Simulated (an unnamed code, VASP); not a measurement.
Ca: VASP beside the unnamed code

```
CELL_PARAMETERS angstrom
-2.20640 2.20640 2.30720
2.20640 -2.20640 2.30720
2.20640 2.20640 -2.30720
ATOMIC_POSITIONS crystal
Ca 0.00000 0.00000 0.00000
```

Change from the starting cell: strain -0.015 along x and y, +0.030 along z, atoms carried along.

Alike in both runs: task single point; functional r2SCAN; k mesh 16 × 16 × 16; occupations gaussian, width 0.15 eV; no spin polarisation.

|  | VASP | unnamed code |
| --- | --- | --- |
| version | VASP 6.6.1 | unnamed code |
| potentials or method | VASP PAW PBE potentials, release 64 (Ca_sv) | scalar-relativistic, plane waves, PAW |
| plane-wave cutoff (eV) | 520 | 500 |
| valence electrons in the cell | 10 | 10 |

```tsv
	VASP	unnamed code	unnamed code less VASP
gap on the k mesh at the Fermi level (eV)	none	none	-
pressure (GPa)	-0.6	-0.6	-0.04
```

VASP's potentials were made for PBE, not for r2SCAN. A gap of «none» marks a metal or a gap that the smearing closes. With one functional, cell and mesh, what is left measures potentials, basis and numerics.

Cost of the runs:

- unnamed code: 16 s of wall time on 1 thread of an Arm Neoverse V1, started by `dft run input.yaml --threads 1 --pin off --max-ram 2560MiB --backend cpu --events-out ev --progress --plain --runs-dir out`.

Each time is that of a single run on a shared host, so it is rough. A time includes anything else that the run computed. The unnamed code was a development build.
